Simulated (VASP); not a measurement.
# IrO2 in VASP: single point with PBEsol

Aim: the single point of IrO2 with PBEsol.

All numbers are computed with VASP 6.6.1; they aren't measurements. Logs are shortened: lines on timing, memory, paths and dates and some standing lists are left out, and cuts for length are marked.

## (1) The cell of the first run

The cell holds a slab with vacuum, 18 atoms: a = 3.154 Å, b = 4.471 Å, c = 27.889 Å, α = 90.00°, β = 90.00°, γ = 90.00°.

## (2) Single point, PBEsol

The input, INCAR:

```
SYSTEM = IrO2
PREC     = Accurate       ! precision mode
ENCUT    = 520            ! plane-wave cutoff, eV
EDIFF    = 1E-6           ! SCF threshold, eV
ISMEAR   = 0              ! smearing method
SIGMA    = 0.1            ! smearing width, eV
LREAL    = .FALSE.        ! projectors in reciprocal space
LASPH    = .TRUE.         ! aspherical terms in the spheres
NELM     = 120            ! most SCF steps
ALGO     = Normal         ! electronic algorithm
ISIF     = 2              ! what is computed and relaxed
LWAVE    = .FALSE.        ! write WAVECAR
LCHARG   = .FALSE.        ! write CHGCAR
LDIPOL   = .TRUE.       
IDIPOL   = 3            
DIPOL    = 0.5 0.5 0.500
GGA      = PS             ! functional
NBANDS   = 78             ! bands
GGA_COMPAT= .FALSE.      
NELMDL   = -8
```

The input, KPOINTS:

```
regular mesh
0
G
  11 8 1
  0 0 0
```

The input, POSCAR:

```
IrO2
1.0
    3.1535737068      0.0000000000      0.0000000000
    0.0000000000      4.4714886299      0.0000000000
    0.0000000000      0.0000000000     27.8887801791
O Ir
12 6
Direct
    0.5000000000      0.1499322561      0.2650762109
    0.5000000000      0.7975281996      0.3274700585
    0.0000000000      0.3002723639      0.3513690950
    0.0000000000      0.7063034830      0.4093852790
    0.5000000000      0.2044528235      0.4300924177
    0.5000000000      0.8137161615      0.4900085956
    0.0000000000      0.3137143888      0.5099919081
    0.0000000000      0.7044523583      0.5699080175
    0.5000000000      0.2063029459      0.5906147050
    0.5000000000      0.8002773927      0.6486314625
    0.0000000000      0.2975348817      0.6725296405
    0.0000000000      0.6499456990      0.7349226364
    0.0000000000      0.0100804053      0.2986650063
    0.5000000000      0.5088829289      0.3792631760
    0.0000000000      0.0088169616      0.4599638601
    0.5000000000      0.5088170828      0.5400364421
    0.0000000000      0.0088846453      0.6207369769
    0.5000000000      0.5100850221      0.7013345119
```

Potentials or basis: VASP PAW PBE potentials, release 64 (O, Ir).

Run with:

```sh
> cat potpaw_PBE.64/O/POTCAR potpaw_PBE.64/Ir/POTCAR > POTCAR
> mpirun -np 1 vasp_std > vasp.out
```

OUTCAR:

```text
SYSTEM = IrO2
   PREC = Accurate
   ENCUT = 520
   EDIFF = 1E-6
   ISMEAR = 0
   LREAL = .FALSE.
   LASPH = .TRUE.
   NELM = 120
   ISIF = 2
   GGA = PS
   NELMDL = -8

 ion  position               nearest neighbor table
   1  0.500  0.150  0.265-  13 1.94  13 1.94
   2  0.500  0.798  0.327-  14 1.94  13 2.01  13 2.01
   3  0.000  0.300  0.351-  13 1.96  14 1.99  14 1.99
   4  0.000  0.706  0.409-  15 1.95  14 1.99  14 1.99
   5  0.500  0.204  0.430-  14 1.97  15 1.99  15 1.99
   6  0.500  0.814  0.490-  16 1.95  15 1.99  15 1.99
   7  0.000  0.314  0.510-  15 1.95  16 1.99  16 1.99
   8  0.000  0.704  0.570-  17 1.97  16 1.99  16 1.99
   9  0.500  0.206  0.591-  16 1.95  17 1.99  17 1.99
  10  0.500  0.800  0.649-  18 1.96  17 1.99  17 1.99
  11  0.000  0.298  0.673-  17 1.94  18 2.01  18 2.01
  12  0.000  0.650  0.735-  18 1.94  18 1.94
  13  0.000  0.010  0.299-   1 1.94   1 1.94   3 1.96   2 2.01   2 2.01
  14  0.500  0.509  0.379-   2 1.94   5 1.97   3 1.99   3 1.99   4 1.99   4 1.99
  15  0.000  0.009  0.460-   7 1.95   4 1.95   5 1.99   5 1.99   6 1.99   6 1.99
  16  0.500  0.509  0.540-   6 1.95   9 1.95   8 1.99   8 1.99   7 1.99   7 1.99
  17  0.000  0.009  0.621-  11 1.94   8 1.97  10 1.99  10 1.99   9 1.99   9 1.99
  18  0.500  0.510  0.701-  12 1.94  12 1.94  10 1.96  11 2.01  11 2.01

  LATTYP: Found a simple orthorhombic cell.
 ALAT       =     3.1535737068
 B/A-ratio  =     1.4179115650
 C/A-ratio  =     8.8435479149

  Lattice vectors:

 A1 = (   3.1535737068,   0.0000000000,   0.0000000000)
 A2 = (   0.0000000000,   4.4714886299,   0.0000000000)
 A3 = (   0.0000000000,   0.0000000000,  27.8887801791)

Analysis of symmetry for initial positions (statically):
=====================================================================
 Subroutine PRICEL returns:
 Original cell was already a primitive cell.

 Routine SETGRP: Setting up the symmetry group for a
 simple orthorhombic supercell.

 Subroutine GETGRP returns: Found  2 space group operations
 (whereof  2 operations were pure point group operations)
 out of a pool of  8 trial point group operations.

The static configuration has the point symmetry C_1h.

Analysis of symmetry for dynamics (positions and initial velocities):
=====================================================================
 Subroutine PRICEL returns:
 Original cell was already a primitive cell.

 Routine SETGRP: Setting up the symmetry group for a
 simple orthorhombic supercell.

 Subroutine GETGRP returns: Found  2 space group operations
 (whereof  2 operations were pure point group operations)
 out of a pool of  8 trial point group operations.

The dynamic configuration has the point symmetry C_1h.

 Subroutine INISYM returns: Found  2 space group operations
 (whereof  2 operations are pure point group operations),
 and found     1 'primitive' translations

----------------------------------------------------------------------------------------

                                     Primitive cell

  volume of cell :     393.2644

  direct lattice vectors                    reciprocal lattice vectors
     3.153573707  0.000000000  0.000000000     0.317100564  0.000000000  0.000000000
     0.000000000  4.471488630  0.000000000     0.000000000  0.223639169  0.000000000
     0.000000000  0.000000000 27.888780179     0.000000000  0.000000000  0.035856713

  length of vectors
     3.153573707  4.471488630 27.888780179     0.317100564  0.223639169  0.035856713

  position of ions in fractional coordinates (direct lattice)
     0.500000000  0.149932256  0.265076211
     0.500000000  0.797528200  0.327470058
     0.000000000  0.300272364  0.351369095
     0.000000000  0.706303483  0.409385279
     0.500000000  0.204452823  0.430092418
     0.500000000  0.813716161  0.490008596
[... 10 lines left out ...]
     0.000000000  0.008884645  0.620736977
     0.500000000  0.510085022  0.701334512

  ion indices of the primitive-cell ions
   primitive index   ion index
                 1           1
                 2           2
                 3           3
                 4           4
                 5           5
                 6           6
[... 10 lines left out ...]
                17          17
                18          18

----------------------------------------------------------------------------------------

 KPOINTS: regular mesh

Automatic generation of k-mesh.
 Grid dimensions read from file:
 generate k-points for:   11    8    1

 Generating k-lattice:

  Cartesian coordinates                     Fractional coordinates (reciprocal lattice)
     0.028827324  0.000000000  0.000000000     0.090909091  0.000000000  0.000000000
     0.000000000  0.027954896  0.000000000     0.000000000  0.125000000  0.000000000
     0.000000000  0.000000000  0.035856713     0.000000000  0.000000000  1.000000000

  Length of vectors
     0.028827324  0.027954896  0.035856713

  Shift w.r.t. Gamma in fractional coordinates (k-lattice)
     0.000000000  0.000000000  0.000000000

 Subroutine IBZKPT returns following result:
 ===========================================

 Found     30 irreducible k-points:

 Following reciprocal coordinates:
            Coordinates               Weight
  0.000000  0.000000  0.000000      1.000000
  0.090909  0.000000  0.000000      2.000000
  0.181818  0.000000  0.000000      2.000000
  0.272727  0.000000  0.000000      2.000000
  0.363636  0.000000  0.000000      2.000000
  0.454545  0.000000  0.000000      2.000000
[... 16 lines left out ...]
  0.363636  0.375000  0.000000      4.000000
  0.454545  0.375000  0.000000      4.000000
 [... further k-points ...]
   k-points           NKPTS =     30   k-points in BZ     NKDIM =     30   number of bands    NBANDS=     78
   number of dos      NEDOS =    301   number of ions     NIONS =     18
   total plane-waves  NPLWV = 181440
   dimension x,y,z NGX =    24 NGY =   36 NGZ =  210
   dimension x,y,z NGXF=    48 NGYF=   72 NGZF=  420
   ions per type =              12   6
   NGX,Y,Z   is equivalent  to a cutoff of  12.65, 13.38, 12.52 a.u.
   NGXF,Y,Z  is equivalent  to a cutoff of  25.30, 26.77, 25.04 a.u.
 SYSTEM =  IrO2
   PREC   = accura    normal or accurate (medium, high low for compatibility)
   ISTART =      0    job   : 0-new  1-cont  2-samecut
   ICHARG =      2    charge: 1-file 2-atom 10-const
   ISPIN  =      1    spin polarized calculation?
   LNONCOLLINEAR =      F non collinear calculations
   LSORBIT =      F    spin-orbit coupling
   LASPH  =      T    aspherical Exc in radial PAW
   ENCUT  =  520.0 eV  38.22 Ry    6.18 a.u.   5.86  8.31 51.85*2*pi/ulx,y,z
   NELM   =    120;   NELMIN=  2; NELMDL= -8     # of ELM steps
   EDIFF  = 0.1E-05   stopping-criterion for ELM
   LREAL  =      F    real-space projection
   EDIFFG = 0.1E-04   stopping-criterion for IOM
   NSW    =      0    number of steps for IOM
   IBRION =     -1    ionic relax: 0-MD 1-quasi-New 2-CG
   NFREE  =      0    steps in history (QN), initial steepest desc. (CG)
   ISIF   =      2    stress and relaxation
   ISYM   =      2    0-nonsym 1-usesym 2-fastsym
   POTIM  = 0.5000    time-step for ionic-motion
   TEBEG  =    0.0;   TEEND  =   0.0 temperature during run
   PSTRESS=    0.0 pullay stress
   NELECT =     126.0000    total number of electrons
   NUPDOWN=      -1.0000    fix difference up-down
   EMIN   =  10.00;   EMAX   =-10.00  energy-range for DOS
   EFERMI =   0.00;   METHOD = LEGACY
   ISMEAR =     0;   SIGMA  =   0.10  broadening in eV -4-tet -1-fermi 0-gaus
   EFERMI_NEDOS =   21; number of points for ismear=-14 and -15
   IALGO  =     38    algorithm
   IMIX   =      4    mixing-type and parameters
     AMIX     =   0.40;   BMIX     =  1.00
     AMIX_MAG =   1.60;   BMIX_MAG =  1.00
  volume/ion in A,a.u.               =      21.85       147.44
  Fermi-wavevector in a.u.,A,eV,Ry     =   1.120220  2.116910 17.073865  1.254894
  Thomas-Fermi vector in A             =   2.256865
   LORBIT       =      0    0 simple, 1 ext, 2 COOP (PROOUT), +10 PAW based schemes
   GGA     = PS    functional components
   LHFCALC =     F    Hartree Fock is set to
   AEXX    =    0.0000 exact exchange contribution
   IVDW    =     0    specifies the selected vdW correction
   LEPSILON=     F    determine dielectric tensor
   LRPA    =     F    only Hartree local field effects (RPA)
 non-spin polarized calculation
 Gauss-broadening in eV      SIGMA  =   0.10
  energy-cutoff  :      520.00
  volume of cell :      393.26
 maximum number of plane-waves:     10654
 NGX is ok and might be reduce to    24

 dipolmoment           0.000000      0.000000     -0.000679 electrons x Angstroem

 number of electron     126.0000011 magnetization

 dipolmoment           0.000000      0.000000      0.000092 electrons x Angstroem

 Free energy of the ion-electron system (eV)
  ---------------------------------------------------
  ext. energy  EPLUGINS =         0.00000000
  ---------------------------------------------------
  free energy    TOTEN  =      -132.75328331 eV

  energy without entropy =     -132.68842387  energy(sigma->0) =     -132.72085359

 E-fermi :  -0.1340     XC(G=0):  -6.4937

 val. band max:       -0.1348619077   @ k =   0.0000   0.3750   0.0000
 cond. band min:      -0.1230100862   @ k =   0.3636   0.1250   0.0000
 fundamental gap:      0.0118518215
 Fermi energy:        -0.1340113327

 k-point     1 :       0.0000    0.0000    0.0000
  band No.  band energies     occupation
      1     -21.3997      2.00000
      2     -21.1056      2.00000
      3     -20.6806      2.00000
      4     -20.2721      2.00000
      5     -20.1476      2.00000
      6     -20.1245      2.00000
[... 67 lines left out ...]
     74       3.8502      0.00000
     75       3.9270      0.00000
[... 1792 lines left out ...]
     74       2.3405      0.00000
     75       3.6786      0.00000

 [... further k-points ...]

 [bands above 75 left out]

------------------------ aborting loop because EDIFF is reached ----------------------------------------

 vacuum level on the upper side and lower side of the slab       (xc-potential included)        -0.051        -0.048

  FORCE on cell =-STRESS in cart. coord.  units (eV):
  Direction    XX          YY          ZZ          XY          YZ          ZX
  --------------------------------------------------------------------------------------
  -------------------------------------------------------------------------------------
  Total       -2.4849029      0.5888483      2.9392493      0.0000000      0.0023432      0.0000000
  in kB      -10.1236091      2.3989950     11.9746375      0.0000000      0.0095461      0.0000000
  external PRESSURE =       1.4166745 kB  Pullay stress =       0.0000000 kB

 VOLUME and BASIS-vectors are now :
 -----------------------------------------------------------------------------
  energy-cutoff  :      520.00
  volume of cell :      393.26
      direct lattice vectors                 reciprocal lattice vectors
     3.153573707  0.000000000  0.000000000     0.317100564  0.000000000  0.000000000
     0.000000000  4.471488630  0.000000000     0.000000000  0.223639169  0.000000000
     0.000000000  0.000000000 27.888780179     0.000000000  0.000000000  0.035856713

 POSITION                                       TOTAL-FORCE (eV/Angst)
 -----------------------------------------------------------------------------------
      1.57679      0.67042      7.39265         0.000000      0.122121     -0.196662
      1.57679      3.56614      9.13274         0.000000     -0.003841     -0.084585
      0.00000      1.34266      9.79926         0.000000     -0.026654      0.013598
      0.00000      3.15823     11.41726         0.000000      0.006723      0.003652
      1.57679      0.91421     11.99475         0.000000      0.007007     -0.011482
      1.57679      3.63852     13.66574         0.000000     -0.002973      0.001552
[... 10 lines left out ...]
      0.00000      0.03973     17.31160         0.000000      0.002782     -0.043122
      1.57679      2.28084     19.55936         0.000000     -0.097630      0.023210
 -----------------------------------------------------------------------------------
    total drift:                                0.000000     -0.001370     -0.000541

  FREE ENERGIE OF THE ION-ELECTRON SYSTEM (eV)
  ---------------------------------------------------
  free  energy   TOTEN  =      -132.7532833127 eV

  energy  without entropy=     -132.6884238705  energy(sigma->0) =     -132.72085359

 vacuum level on the upper side and lower side of the slab         5.930         5.933
```

It took 33 min on 1 thread of AMD EPYC 9R45 (Zen 5), shared host; peak memory 0.83 GiB.

Results:

- Free energy: -132.7533 eV
- Largest force: 0.231 eV/Å
- Band gap on the k mesh: zero (bands 63 and 64 overlap by 0.58 eV)

Forces on the atoms (eV/Å):
```
O    0.000  0.122 -0.197
O    0.000 -0.004 -0.085
O    0.000 -0.027  0.014
O    0.000  0.007  0.004
O    0.000  0.007 -0.011
O    0.000 -0.003  0.002
O    0.000 -0.004 -0.002
O    0.000  0.008  0.013
O    0.000  0.006 -0.003
O    0.000 -0.025 -0.015
O    0.000 -0.005  0.083
O    0.000  0.120  0.196
Ir   0.000 -0.097 -0.022
Ir   0.000  0.003  0.044
Ir   0.000 -0.007 -0.007
Ir   0.000 -0.007  0.006
Ir   0.000  0.003 -0.043
Ir   0.000 -0.098  0.023
```

Levels at points of the mesh, in eV from the Fermi level:
```tsv
k point	band 61	band 62	band 63	band 64	band 65	band 66
(0.00, 0.00, 0.00)	-0.89	-0.64	-0.34	0.22	0.56	0.75
(0.00, 0.50, 0.00)	-0.30	-0.30	-0.01	-0.01	0.23	0.23
```

Caveat: the PAW data sets were made with another functional, which shifts forces and pressure a little; spin-orbit coupling is left out, which moves the levels of the heavy elements.
